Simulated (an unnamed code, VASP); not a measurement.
**BaRu3: VASP beside the unnamed code**

```
Ba Ru
1.0
     4.05858    0.00000    0.00000
     0.00000    4.05858    0.00000
     0.00000    0.00000    4.05858
Ba Ru
1 3
Direct
  0.00000 0.00000 0.00000
  0.00000 0.50000 0.50000
  0.50000 0.50000 0.00000
  0.50000 0.00000 0.50000
```

Alike in both runs: task single point; functional PBEsol; k mesh 8 × 8 × 8; occupations gaussian, width 0.05 eV; no spin polarisation.

|  | VASP | unnamed code |
| --- | --- | --- |
| version | VASP 6.6.1 | unnamed code |
| potentials or method | VASP PAW PBE potentials, release 64 (Ba_sv, Ru_sv) | scalar-relativistic, plane waves, PAW |
| plane-wave cutoff (eV) | 560 | 420 |
| valence electrons in the cell | 58 | 58 |

```tsv
	VASP	unnamed code	unnamed code less VASP
gap on the k mesh at the Fermi level (eV)	none	none	-
pressure (GPa)	6.8	1.0	-5.73
```

VASP's potentials were made for PBE, not for PBEsol. A gap of «none» marks a metal or a gap that the smearing closes. One of these differences is far larger than is usual between the two programs; its cause wasn't traced.

Neither program's run includes spin-orbit coupling.
